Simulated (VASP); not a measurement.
# In31P32 (a cell with a defect) in VASP: a series of runs, part 2 of 2

VASP 6.6.1. Earlier steps stand in the parts before.

## (3) Single point, PBEsol

Contents of INCAR:

```
PREC = Accurate
ENCUT = 400
EDIFF = 1E-6
ISMEAR = -1
SIGMA = 0.05
LREAL = Auto
LASPH = T
NELM = 120
ALGO = Normal
ISIF = 2
LWAVE = F
LCHARG = F
GGA = PS
NELECT = 566.0
NBANDS = 318
GGA_COMPAT = F
```

Contents of KPOINTS:

```
regular mesh
0
Gamma
  1 1 1
```

Contents of POSCAR:

```
In31P32
1.0
   11.7560200000      0.0000000000      0.0000000000
    0.0000000000     11.7560200000      0.0000000000
    0.0000000000      0.0000000000     11.7560200000
In P
31 32
Direct
    0.9997490000      0.9999940000      0.0002120000
    0.9998510000      0.0001150000      0.5001200000
    0.9997880000      0.5001590000      0.0000670000
    0.9996930000      0.4999520000      0.5001650000
    0.4998140000      0.0002470000      0.0001680000
    0.4997490000      0.9998310000      0.5002820000
    0.4997290000      0.4999850000      0.0002240000
    0.2511800000      0.2512630000      0.0004880000
    0.2566950000      0.2568320000      0.5072980000
    0.2511570000      0.7487850000      0.9999010000
    0.2566530000      0.7430720000      0.4931680000
    0.7485950000      0.2513720000      0.9998230000
    0.7430710000      0.2567520000      0.4929980000
    0.7485590000      0.7487450000      0.0004070000
    0.7430730000      0.7431990000      0.5071680000
    0.2511780000      0.0003160000      0.2514560000
    0.2511530000      0.9997170000      0.7488330000
    0.2565440000      0.5070030000      0.2568350000
    0.2565110000      0.4929180000      0.7433600000
    0.7485870000      0.9997450000      0.2513820000
    0.7485280000      0.0003400000      0.7488020000
    0.7431820000      0.4929340000      0.2567300000
    0.7430460000      0.5070180000      0.7433090000
    0.0003000000      0.2513530000      0.2514230000
    0.9995610000      0.2512930000      0.7489900000
    0.9996230000      0.7487490000      0.2515740000
    0.0002620000      0.7488600000      0.7488350000
    0.5069610000      0.2567150000      0.2571210000
    0.4928900000      0.2569010000      0.7433240000
    0.4929530000      0.7433080000      0.2569370000
    0.5069410000      0.7431360000      0.7435650000
    0.1251950000      0.1252900000      0.1254790000
    0.1253420000      0.1255520000      0.6243530000
    0.1252880000      0.6242330000      0.1256100000
    0.1269040000      0.6246060000      0.6247920000
    0.6240600000      0.1256500000      0.1257150000
    0.6244900000      0.1271450000      0.6247620000
    0.6245330000      0.6246730000      0.1272280000
    0.6109180000      0.6111100000      0.6112460000
    0.3752140000      0.3751830000      0.1274170000
    0.3887920000      0.3890640000      0.6112300000
    0.3757900000      0.8746240000      0.1256240000
    0.3751300000      0.8726530000      0.6249720000
    0.8744750000      0.3758760000      0.1255650000
    0.8726570000      0.3751880000      0.6248550000
    0.8745210000      0.8746300000      0.1255490000
    0.8743960000      0.8745820000      0.6242370000
    0.3752010000      0.1270750000      0.3756360000
    0.3757150000      0.1256320000      0.8745350000
    0.3887310000      0.6111140000      0.3888290000
    0.3750540000      0.6246260000      0.8730540000
    0.8744010000      0.1255570000      0.3758810000
    0.8744600000      0.1253220000      0.8748500000
    0.8726730000      0.6246360000      0.3754270000
    0.8743650000      0.6242980000      0.8745000000
    0.1270330000      0.3753430000      0.3755720000
    0.1253480000      0.3758810000      0.8747360000
    0.1254140000      0.8745400000      0.3760960000
    0.1251920000      0.8748120000      0.8748880000
    0.6110560000      0.3890500000      0.3890180000
    0.6245200000      0.3754370000      0.8730590000
    0.6245820000      0.8729240000      0.3755230000
    0.6239480000      0.8746730000      0.8747600000
```

Potentials or basis: VASP PAW PBE potentials, release 64 (In_d, P).

Launch:

```
> cat potpaw_PBE.64/In_d/POTCAR potpaw_PBE.64/P/POTCAR > POTCAR
> mpirun -np 1 vasp_gam > vasp.out
```

OUTCAR:

```text
PREC = Accurate
   ENCUT = 400
   EDIFF = 1E-6
   ISMEAR = -1
   LREAL = Auto
   LASPH = T
   NELM = 120
   ISIF = 2
   GGA = PS
   NELECT = 566.0

 ion  position               nearest neighbor table
   1  1.000  1.000  0.000-  46 2.55  59 2.55  53 2.55  32 2.55
   2  1.000  0.000  0.500-  47 2.55  52 2.55  33 2.55  58 2.55
   3  1.000  0.500  0.000-  44 2.55  34 2.55  55 2.55  57 2.55
   4  1.000  0.500  0.500-  54 2.56  45 2.56  35 2.56  56 2.56
   5  0.500  0.000  0.000-  42 2.55  63 2.55  49 2.55  36 2.55
   6  0.500  1.000  0.500-  48 2.56  43 2.56  62 2.56  37 2.56
   7  0.500  0.500  0.000-  51 2.56  38 2.56  61 2.56  40 2.56
   8  0.251  0.251  0.000-  40 2.54  49 2.55  57 2.55  32 2.56
   9  0.257  0.257  0.507-  41 2.51  33 2.58  56 2.58  48 2.58  19 3.92  29 3.93
  10  0.251  0.749  1.000-  51 2.54  34 2.55  42 2.55  59 2.56
  11  0.257  0.743  0.493-  50 2.51  35 2.58  43 2.58  58 2.58  18 3.93  30 3.93
  12  0.749  0.251  1.000-  61 2.54  44 2.55  36 2.55  53 2.56
  13  0.743  0.257  0.493-  60 2.51  52 2.58  45 2.58  37 2.58  28 3.92  22 3.93
  14  0.749  0.749  0.000-  38 2.54  55 2.55  63 2.55  46 2.56
  15  0.743  0.743  0.507-  39 2.51  62 2.58  54 2.58  47 2.58  23 3.93  31 3.93
[... 339 lines left out ...]
      1      -9.6179      2.00000
      2      -9.6179      2.00000
      3      -9.6178      2.00000
      4      -9.5608      2.00000
      5      -9.5607      2.00000
      6      -9.5606      2.00000
[... 287 lines left out ...]
    294       7.0227      0.00000
    295       7.1664      0.00000
 [bands above 295 left out]

------------------------ aborting loop because EDIFF is reached ----------------------------------------

  FORCE on cell =-STRESS in cart. coord.  units (eV):
  Direction    XX          YY          ZZ          XY          YZ          ZX
  --------------------------------------------------------------------------------------
  -------------------------------------------------------------------------------------
  Total       24.2726057     24.2508566     24.2761068     -0.0045271     -0.0048318     -0.0131235
  in kB       23.9356945     23.9142474     23.9391471     -0.0044643     -0.0047647     -0.0129413
  external PRESSURE =      23.9296964 kB  Pullay stress =       0.0000000 kB

 VOLUME and BASIS-vectors are now :
 -----------------------------------------------------------------------------
  energy-cutoff  :      400.00
  volume of cell :     1624.73
      direct lattice vectors                 reciprocal lattice vectors
    11.756020000  0.000000000  0.000000000     0.085062802  0.000000000  0.000000000
     0.000000000 11.756020000  0.000000000     0.000000000  0.085062802  0.000000000
     0.000000000  0.000000000 11.756020000     0.000000000  0.000000000  0.085062802

 POSITION                                       TOTAL-FORCE (eV/Angst)
 -----------------------------------------------------------------------------------
     11.75307     11.75595      0.00249         0.000447      0.001995      0.001095
     11.75427      0.00135      5.87942         0.000960      0.000033     -0.000159
     11.75353      5.87988      0.00079         0.000841      0.000816     -0.001439
     11.75241      5.87745      5.87995         0.001412     -0.002110      0.000737
      5.87582      0.00290      0.00198         0.000923      0.001125      0.001576
      5.87506     11.75403      5.88133         0.001595      0.000736      0.002384
[... 55 lines left out ...]
      7.34260     10.26211      4.41466         0.001293      0.001262     -0.002764
      7.33515     10.28267     10.28370         0.000785     -0.011495     -0.011420
 -----------------------------------------------------------------------------------
    total drift:                               -0.010963     -0.000061      0.009398

  FREE ENERGIE OF THE ION-ELECTRON SYSTEM (eV)
  ---------------------------------------------------
  free  energy   TOTEN  =      -267.1986075452 eV

  energy  without entropy=     -267.1783064754  energy(sigma->0) =     -267.18845701
```

It took 6.6 min on 1 thread of Intel Xeon 6975P-C (Granite Rapids), shared host; peak memory 0.97 GiB.

What came out:

- Free energy: -267.1986 eV
- Largest force: 0.016 eV/Å

Forces on the atoms (eV/Å):
```
In   0.000  0.002  0.001
In   0.001  0.000  0.000
In   0.001  0.001 -0.001
In   0.001 -0.002  0.001
In   0.001  0.001  0.002
In   0.002  0.001  0.002
In  -0.001  0.000  0.001
In   0.000  0.003  0.005
In  -0.005 -0.007  0.002
In   0.003  0.000 -0.006
In  -0.006  0.006 -0.007
In  -0.002  0.002 -0.004
In   0.003 -0.004 -0.002
In  -0.002  0.000  0.005
In   0.007  0.006  0.005
In   0.002  0.004  0.003
In   0.002 -0.005 -0.001
In  -0.004  0.005 -0.004
In  -0.002 -0.002  0.006
In  -0.002 -0.006  0.004
In  -0.001  0.003 -0.001
In   0.000 -0.003  0.000
In   0.008  0.005  0.006
In   0.003  0.002  0.001
In  -0.006  0.001 -0.004
In  -0.007 -0.001 -0.001
In   0.004 -0.002 -0.004
In   0.000  0.000 -0.002
In  -0.003 -0.004  0.003
In  -0.007  0.005 -0.009
In   0.004  0.007  0.006
P    0.002  0.002  0.001
P    0.007  0.007 -0.004
P    0.009 -0.003  0.009
P   -0.001  0.003  0.003
P   -0.004  0.002  0.002
P    0.001 -0.001  0.000
P    0.002  0.003 -0.002
P   -0.006 -0.002 -0.004
P   -0.003  0.001 -0.004
P    0.005  0.003 -0.004
P    0.001 -0.010  0.009
P    0.001  0.005 -0.001
P   -0.005  0.000  0.006
P    0.003  0.002  0.002
P   -0.001 -0.004  0.001
P   -0.010 -0.009  0.000
P   -0.003  0.001 -0.005
P    0.002  0.005 -0.006
P    0.005 -0.004  0.009
P    0.001  0.001  0.001
P   -0.006  0.007  0.003
P    0.000  0.001 -0.002
P    0.003  0.004 -0.001
P   -0.009 -0.006 -0.005
P   -0.003  0.000 -0.003
P    0.005  0.002 -0.005
P    0.008 -0.007  0.003
P    0.003 -0.006 -0.002
P   -0.005  0.001  0.005
P    0.001 -0.004  0.000
P    0.001  0.001 -0.003
P    0.001 -0.011 -0.011
```

Caveat: the k points lie up to 0.53 Å⁻¹ apart; the cell carries a net charge on a neutralising background, which shifts energy and pressure; the cell is charged against a uniform background, so pressure and absolute levels hang on convention; the PAW data sets were made with another functional, which shifts forces and pressure a little.
